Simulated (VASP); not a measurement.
## TmSb2Cl2: relaxation of cell and atoms with PBE

TmSb2Cl2:

```xyz
5
Lattice="3.9102 0.0000 0.0000 -1.9551 3.3863 0.0000 0.0000 0.0000 12.8935" Properties=species:S:1:pos:R:3 pbc="T T T"
Tm    0.0000    0.0000    0.0000
Sb    0.0000    2.2575    7.3041
Sb    1.9551    1.1288    5.5894
Cl    0.0000    2.2575    1.5157
Cl    1.9551    1.1288   11.3778
```

The cell was built from a structure type or drawn by symmetry, and may not be a known phase.

```
Program                : VASP 6.6.1
Task                   : relaxation of cell and atoms
Functional             : PBE
Potentials or basis    : VASP PAW PBE potentials, release 64 (Tm_3, Sb, Cl), 4f in core
Cutoff                 : 500 eV
k mesh                 : 12 × 12 × 4
Occupations            : gaussian, width 0.1 eV
Spin                   : no spin polarisation
Dipole correction      : no
Mended                 : yes
Further INCAR settings : ALGO = Normal; EDIFF = 1e-07; IBRION = 2; EDIFFG = -0.01; NSW = 100; ISIF = 3
```

- Relaxed volume: 34.22 Å³/atom
- Relaxed cell: a = 3.912 Å, b = 3.912 Å, c = 12.910 Å, α = 90.00°, β = 90.00°, γ = 120.00°
- Space group after relaxing (to 0.1 Å): P-3m1 (No. 164)
- Energy gained by relaxing: 0.1 meV/atom
- Ionic steps: 3
- Pressure after relaxing: 0.0 GPa
- Largest force after relaxing: 0.009 eV/Å
- Band gap on the k mesh: zero (an odd number of electrons rules out a gap without spin polarisation)

Forces on the atoms (eV/Å):
```
Tm   0.000  0.000  0.000
Sb   0.000  0.000  0.009
Sb   0.000  0.000 -0.009
Cl   0.000  0.000  0.005
Cl   0.000  0.000 -0.005
```

The path:
```tsv
step	energy change (eV)	largest force (eV/Å)	pressure (GPa)	volume (Å³)
1	0.0000	0.0896	0.13	170.72
2	-0.0002	0.0498	-0.14	171.41
3	-0.0004	0.0085	-0.02	171.12
```

Final structure:
```
Tm Sb Cl
1.0
     3.91228    0.00000    0.00000
    -1.95614    3.38813    0.00000
     0.00000    0.00000   12.90954
Tm Sb Cl
1 2 2
Direct
  0.00000 0.00000 0.00000
  0.33333 0.66667 0.56669
  0.66667 0.33333 0.43331
  0.33333 0.66667 0.11761
  0.66667 0.33333 0.88239
```

Levels at points of the mesh, in eV from the Fermi level:
```tsv
k point	band 13	band 14	band 15	band 16	band 17	band 18	band 19	band 20
(0.00, 0.00, 0.00)	-5.53	-2.29	-0.53	-0.53	0.56	0.64	0.64	1.11
(0.50, 0.00, 0.00)	-5.97	-4.38	-2.91	-2.40	-0.61	0.71	0.92	2.36
(0.00, 0.00, 0.50)	-5.53	-2.21	-0.53	-0.53	0.37	0.64	0.64	0.88
(0.50, 0.00, 0.50)	-5.97	-4.37	-2.92	-2.40	-0.61	0.71	0.91	2.37
```

Run time: 3.7 min on 1 thread of Intel(R) Xeon(R) 6975P-C (Granite Rapids), with other jobs on the host, peak memory 0.46 GiB.

Caveat: spin-orbit coupling is left out, which moves the levels of the heavy elements; this functional lacks dispersion, which binds the layers, so the pressure and a relaxed spacing across them are unreliable; the 4f electrons are frozen in the core, so they carry no moment and show no levels; an odd number of electrons without spin polarisation forces a metal; a magnetic or distorted state may lie lower; the run has no spin polarisation. With open d or f shells a metallic result of PBE can be an artefact of self-interaction; +U or a hybrid may open a gap.
